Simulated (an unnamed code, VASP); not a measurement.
## One calculation of ZrO2, two programs

File INCAR:

```
  PREC = Accurate
  ENCUT = 600
  EDIFF = 1E-6
  ISMEAR = -1
  SIGMA = 0.02
  LREAL = False
  LASPH = True
  NELM = 120
  ALGO = Normal
  ISIF = 2
  LWAVE = False
  LCHARG = False
  GGA = PE
  NBANDS = 19
  GGA_COMPAT = False
```

Contents of KPOINTS:

```
regular mesh
0
Gamma
  8 8 8
```

Contents of POSCAR:

```
ZrO2
1.0
    0.0000000000      2.5721964942      2.5721964942
    2.5721964942      0.0000000000      2.5721964942
    2.5721964942      2.5721964942      0.0000000000
Zr O
1 2
Direct
    0.0000000000      0.0000000000      0.0000000000
    0.2500000000      0.2500000000      0.2500000000
    0.7500000000      0.7500000000      0.7500000000
```

Input for the unnamed code:

```yaml
crystal:
  lattice:
    - [0.0, 2.5721964942, 2.5721964942]
    - [2.5721964942, 0.0, 2.5721964942]
    - [2.5721964942, 2.5721964942, 0.0]
  atoms:
    - { symbol: Zr, position: [0.0, 0.0, 0.0] }
    - { symbol: O, position: [0.25, 0.25, 0.25] }
    - { symbol: O, position: [0.75, 0.75, 0.75] }
kpoints:
  mp_grid: { grid: [8, 8, 8] }
  band_path:
    path:
      - [0.0, 0.0, 0.0]
      - [0.5, 0.0, 0.5]
      - [0.625, 0.25, 0.625]
      - [0.375, 0.375, 0.75]
      - [0.5, 0.5, 0.5]
      - [0.5, 0.25, 0.75]
      - [0.0, 0.5, 0.5]
    npoints: 1
hamiltonian:
  xc: pbe
scf:
  occupations: { method: fermi_dirac, width: 0.02 }
  n_extra_bands: 4
output:
  forces: true
  stress: true
  eigenvalues: true
  write_density: true
  write_potential: true
  elf: true
  volumetric_format: npy
```

Change from the starting cell: hydrostatic strain +1.1%.

Alike in both runs: task single point; functional PBE; k mesh 8 × 8 × 8; occupations fermi-dirac, width 0.02 eV; no spin polarisation.

|  | VASP | unnamed code |
| --- | --- | --- |
| version | VASP 6.6.1 | unnamed code |
| potentials or method | VASP PAW PBE potentials, release 64 (Zr_sv, O) | plane waves, PAW |
| plane-wave cutoff (eV) | 600 | 420 |
| valence electrons in the cell | 24 | 24 |

VASP gave:

```
gap on the k mesh at the Fermi level (eV) : 3.27
pressure (GPa)                            : -3.7
```

Q: What did the unnamed code give for the same quantities?

A: gap on the k mesh at the Fermi level (eV): 3.27; pressure (GPa): -3.8.

Run times:

|  | unnamed code | VASP |
| --- | --- | --- |
| wall time | 0.52 s | not given |
| run on | 4 threads | 1 core |
| processor | not recorded | Intel Xeon Platinum 8259CL (Skylake/Cascade Lake) |
| launch command | `dft run input.yaml --threads 4 --pin off --max-ram 3686MiB --backend cpu --events-out ev --progress --plain --runs-dir out` | `mpirun -np 1 vasp_std > vasp.out` |

Each run was timed once on a shared host, so it is rough. A run may also have computed things that aren't shown. The unnamed code was a development build. These times show the scale of the cost.
